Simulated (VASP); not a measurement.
# Ta (Im-3m) in VASP: vibrations by perturbation theory with PBE

Aim: the vibrations by perturbation theory of Ta with PBE.

All numbers are computed with VASP 6.6.1; they aren't measurements. Logs are shortened: lines on timing, memory, paths and dates and some standing lists are left out, and cuts for length are marked.

## (1) The cell of the first run

It takes space group Im-3m (No. 229, cubic). Conventional cell: a = 3.303 Å, b = 3.303 Å, c = 3.303 Å, α = 90.00°, β = 90.00°, γ = 90.00°. Ta (site symmetry m-3m) has 14 Ta at 2.86 to 3.30 Å within 3.8 Å.

## (2) Vibrations by perturbation theory, PBE

Contents of INCAR:

```
ALGO     = Normal         # electronic algorithm
EDIFF    = 1E-8           # SCF threshold, eV
ENCUT    = 500            # plane-wave cutoff, eV
GGA      = PE             # functional
GGA_COMPAT= F            
IBRION   = 8              # ionic algorithm
ISIF     = 2              # what is computed and relaxed
ISMEAR   = 0              # smearing method
LASPH    = T              # aspherical terms in the spheres
LCHARG   = T              # write CHGCAR
LREAL    = F              # projectors in reciprocal space
LWAVE    = F              # write WAVECAR
NBANDS   = 18             # bands
NELM     = 120            # most SCF steps
NSW      = 1              # ionic steps
PREC     = Accurate       # precision mode
SIGMA    = 0.15           # smearing width, eV
```

Contents of KPOINTS:

```
k-points
0
Gamma
  18 18 10
```

Contents of POSCAR:

```
Ta
1.0
   -1.6512800000      1.6512800000      1.6512800000
    1.6512800000     -1.6512800000      1.6512800000
    3.3025600000      3.3025600000      0.0000000000
Ta
2
Direct
    0.0000000000      0.0000000000      0.0000000000
    0.5000000000      0.5000000000      0.5000000000
```

Potentials or basis: VASP PAW PBE potentials, release 64 (Ta_pv).

The run is started by

```bash
$ cat potpaw_PBE.64/Ta_pv/POTCAR > POTCAR
$ mpirun -np 1 vasp_std > vasp.out
```

OUTCAR:

```text
EDIFF = 1E-8
   ENCUT = 500
   GGA = PE
   IBRION = 8
   ISIF = 2
   ISMEAR = 0
   LASPH = T
   LREAL = F
   NELM = 120
   NSW = 1
   PREC = Accurate

 ion  position               nearest neighbor table
   1  0.000  0.000  0.000-   2 2.86   2 2.86   2 2.86   2 2.86   2 3.30   2 3.30   2 3.30   2 3.30

   2  0.500  0.500  0.500-   1 2.86   1 2.86   1 2.86   1 2.86   1 3.30   1 3.30   1 3.30   1 3.30

  LATTYP: Found a base centered orthorhombic cell.
 ALAT       =     3.3025600000
 B/A-ratio  =     1.4142135624
 C/A-ratio  =     1.4142135624

  Lattice vectors:

 A1 = (  -1.6512800000,   1.6512800000,   1.6512800000)
 A2 = (   1.6512800000,  -1.6512800000,   1.6512800000)
 A3 = (   3.3025600000,   3.3025600000,   0.0000000000)

Analysis of symmetry for initial positions (statically):
=====================================================================
 Subroutine PRICEL returns following result:

  LATTYP: Found a body centered cubic cell.
 ALAT       =     3.3025600000

  Lattice vectors:

 A1 = (  -1.6512800000,   1.6512800000,  -1.6512800000)
 A2 = (  -1.6512800000,  -1.6512800000,   1.6512800000)
 A3 = (   1.6512800000,   1.6512800000,   1.6512800000)

   2 primitive cells build up your supercell.

 Routine SETGRP: Setting up the symmetry group for a
 base centered orthorhombic supercell.

 Subroutine GETGRP returns: Found  8 space group operations
 (whereof  8 operations were pure point group operations)
 out of a pool of  8 trial point group operations.

The static configuration has the point symmetry D_2h.

Analysis of symmetry for dynamics (positions and initial velocities):
=====================================================================
 Subroutine PRICEL returns following result:

  LATTYP: Found a body centered cubic cell.
 ALAT       =     3.3025600000

  Lattice vectors:

 A1 = (  -1.6512800000,   1.6512800000,  -1.6512800000)
 A2 = (  -1.6512800000,  -1.6512800000,   1.6512800000)
 A3 = (   1.6512800000,   1.6512800000,   1.6512800000)

   2 primitive cells build up your supercell.

 Routine SETGRP: Setting up the symmetry group for a
 base centered orthorhombic supercell.

 Subroutine GETGRP returns: Found  8 space group operations
 (whereof  8 operations were pure point group operations)
 out of a pool of  8 trial point group operations.

The dynamic configuration has the point symmetry D_2h.

 Subroutine INISYM returns: Found  8 space group operations
 (whereof  8 operations are pure point group operations),
 and found     2 'primitive' translations

----------------------------------------------------------------------------------------

                                     Primitive cell

  volume of cell :      18.0104

  direct lattice vectors                    reciprocal lattice vectors
    -1.651280000  1.651280000 -1.651280000    -0.302795407  0.302795407  0.000000000
    -1.651280000 -1.651280000  1.651280000    -0.302795407  0.000000000  0.302795407
     1.651280000  1.651280000  1.651280000     0.000000000  0.302795407  0.302795407

  length of vectors
     2.860100858  2.860100858  2.860100858     0.428217371  0.428217371  0.428217371

  position of ions in fractional coordinates (direct lattice)
     0.000000000  0.000000000  0.000000000

  ion indices of the primitive-cell ions
   primitive index   ion index
                 1           1
[... 101 lines left out ...]
   LEPSILON=     F    determine dielectric tensor
   LRPA    =     F    only Hartree local field effects (RPA)
 non-spin polarized calculation
 Gauss-broadening in eV      SIGMA  =   0.15
  energy-cutoff  :      500.00
  volume of cell :       36.02
 maximum number of plane-waves:       932
 NGX is ok and might be reduce to    24

--------------------------------------- Ionic step        1  -------------------------------------------

 number of electron      22.0000001 magnetization

 Free energy of the ion-electron system (eV)
  ---------------------------------------------------
  ext. energy  EPLUGINS =         0.00000000
  ---------------------------------------------------
  free energy    TOTEN  =       -23.63418637 eV

  energy without entropy =      -23.60499688  energy(sigma->0) =      -23.61959162

 E-fermi :   5.4912     XC(G=0): -12.6183

 val. band max:        5.4909179756   @ k =  -0.1111   0.0556   0.4000
 cond. band min:       5.4927560957   @ k =   0.1667   0.1667   0.2000
 fundamental gap:      0.0018381201
 Fermi energy:         5.4911526323

 k-point     1 :       0.0000    0.0000    0.0000
  band No.  band energies     occupation
      1     -28.7567      2.00000
      2     -27.9630      2.00000
      3     -27.5911      2.00000
      4     -27.5837      2.00000
      5     -27.5834      2.00000
      6     -27.5832      2.00000
[... 481 lines left out ...]
      5     -27.6418      2.00000
      6     -27.6219      2.00000
[... 10 lines left out ...]
     17      10.8692      0.00000
     18      14.8925      0.00000

 [... further k-points ...]

------------------------ aborting loop because EDIFF is reached ----------------------------------------

  FORCE on cell =-STRESS in cart. coord.  units (eV):
  Direction    XX          YY          ZZ          XY          YZ          ZX
  --------------------------------------------------------------------------------------
  -------------------------------------------------------------------------------------
  Total        0.7080886      0.7080886      0.7024643      0.0300936      0.0000000     -0.0000000
  in kB       31.4953198     31.4953198     31.2451551      1.3385443      0.0000000     -0.0000000
  external PRESSURE =      31.4119316 kB  Pullay stress =       0.0000000 kB

 VOLUME and BASIS-vectors are now :
 -----------------------------------------------------------------------------
  energy-cutoff  :      500.00
  volume of cell :       36.02
      direct lattice vectors                 reciprocal lattice vectors
    -1.651280000  1.651280000  1.651280000    -0.151397704  0.151397704  0.302795407
     1.651280000 -1.651280000  1.651280000     0.151397704 -0.151397704  0.302795407
     3.302560000  3.302560000  0.000000000     0.151397704  0.151397704  0.000000000

 POSITION                                       TOTAL-FORCE (eV/Angst)
 -----------------------------------------------------------------------------------
      0.00000      0.00000      0.00000        -0.000000     -0.000000     -0.000000
      1.65128      1.65128      1.65128         0.000000      0.000000      0.000000
 -----------------------------------------------------------------------------------
    total drift:                               -0.000000     -0.000000      0.000000

  FREE ENERGIE OF THE ION-ELECTRON SYSTEM (eV)
  ---------------------------------------------------
  free  energy   TOTEN  =       -23.6341863668 eV

  energy  without entropy=      -23.6049968752  energy(sigma->0) =      -23.61959162

[... ionic steps 2 to 3 ...]

--------------------------------------- Ionic step        4  -------------------------------------------

------------------------ aborting loop because EDIFF is reached ----------------------------------------

[... ionic steps 5 to 5 ...]

--------------------------------------- Ionic step        6  -------------------------------------------

 Free energy of the ion-electron system (eV)
  ---------------------------------------------------
  ---------------------------------------------------
  free energy    TOTEN  =        -0.16265106 eV

  energy without entropy =       -0.16265106

------------------------ aborting loop because EDIFF is reached ----------------------------------------

 INTERNAL STRAIN TENSOR  FOR ION    1  DIRECTION 3   (eV/Angst):
 -----------------------------------------------------------------------------
     0.00978  0.01144  0.00000
     0.01144  0.00978  0.00000
     0.00000 -0.00000  0.00332

 INTERNAL STRAIN TENSOR FOR ION    2 for displacements in x,y,z  (eV/Angst):
          X           Y           Z          XY          YZ          ZX
  --------------------------------------------------------------------------------
  x     0.00000     0.00000     0.00000     0.00000     0.00000     0.00000
  y     0.00000     0.00000     0.00000     0.00000     0.00000     0.00000
  z     0.00000     0.00000     0.00000     0.00000     0.00000     0.00000

 SECOND DERIVATIVES (NOT SYMMETRIZED)
 ------------------------------------
               1X          1Y          1Z          2X          2Y          2Z
  1X    -4.893974   -2.112367    0.000000    4.893974    2.112367    0.000000
  1Y    -2.112367   -4.893974    0.000000    2.112367    4.893974    0.000000
  1Z     0.000000    0.000000   -7.090178   -0.000000   -0.000000    7.090178
  2X     4.893974    2.112367    0.000000   -4.893974   -2.112367    0.000000
  2Y     2.112367    4.893974    0.000000   -2.112367   -4.893974    0.000000
  2Z    -0.000000   -0.000000    7.090178    0.000000    0.000000   -7.090178

 Eigenvectors and eigenvalues of the dynamical matrix
 ----------------------------------------------------

   1 f  =    4.376404 THz    27.497758 2PiTHz  145.981125 cm-1    18.099345 meV
             X         Y         Z           dx          dy          dz
      0.000000  0.000000  0.000000     0.000000    0.000000   -0.707107
      1.651280  1.651280  1.651280    -0.000000    0.000000    0.707107
[... 11 lines left out ...]
   4 f  =    0.000000 THz     0.000000 2PiTHz    0.000000 cm-1     0.000000 meV
             X         Y         Z           dx          dy          dz
      0.000000  0.000000  0.000000    -0.000000   -0.000000    0.707107
      1.651280  1.651280  1.651280     0.000000    0.000000    0.707107

   5 f/i=    0.000000 THz     0.000000 2PiTHz    0.000001 cm-1     0.000000 meV
             X         Y         Z           dx          dy          dz
      0.000000  0.000000  0.000000     0.695053   -0.130006   -0.000000
      1.651280  1.651280  1.651280     0.695053   -0.130006    0.000000

   6 f/i=    0.000000 THz     0.000000 2PiTHz    0.000002 cm-1     0.000000 meV
             X         Y         Z           dx          dy          dz
      0.000000  0.000000  0.000000    -0.130006   -0.695053    0.000000
      1.651280  1.651280  1.651280    -0.130006   -0.695053    0.000000

--------------------------------------------------------------------------------------------------------

 ELASTIC MODULI CONTR FROM IONIC RELAXATION (kBar)
 Direction    XX          YY          ZZ          XY          YZ          ZX
 --------------------------------------------------------------------------------
 XX           0.0000      0.0000      0.0000      0.0000      0.0000      0.0000
 YY           0.0000      0.0000      0.0000      0.0000      0.0000      0.0000
 ZZ           0.0000      0.0000      0.0000      0.0000      0.0000      0.0000
 XY           0.0000      0.0000      0.0000      0.0000      0.0000      0.0000
 YZ           0.0000      0.0000      0.0000      0.0000      0.0000      0.0000
 ZX           0.0000      0.0000      0.0000      0.0000      0.0000      0.0000
 --------------------------------------------------------------------------------
```

Wall time 12 min (1 thread of Intel Xeon 6975P-C (Granite Rapids), shared host); peak memory 0.99 GiB.

What came out:

```
Highest phonon frequency at Γ : 146 cm⁻¹
```

Phonon frequencies in cm⁻¹ (negative: imaginary):
```tsv
q point	frequencies
(0.000, 0.000, 0.000)	0 0 0 91 145 146
```

Caveat: the cell stands under pressure or tension, which shifts response properties; spin-orbit coupling is left out, which moves the levels of the heavy elements.
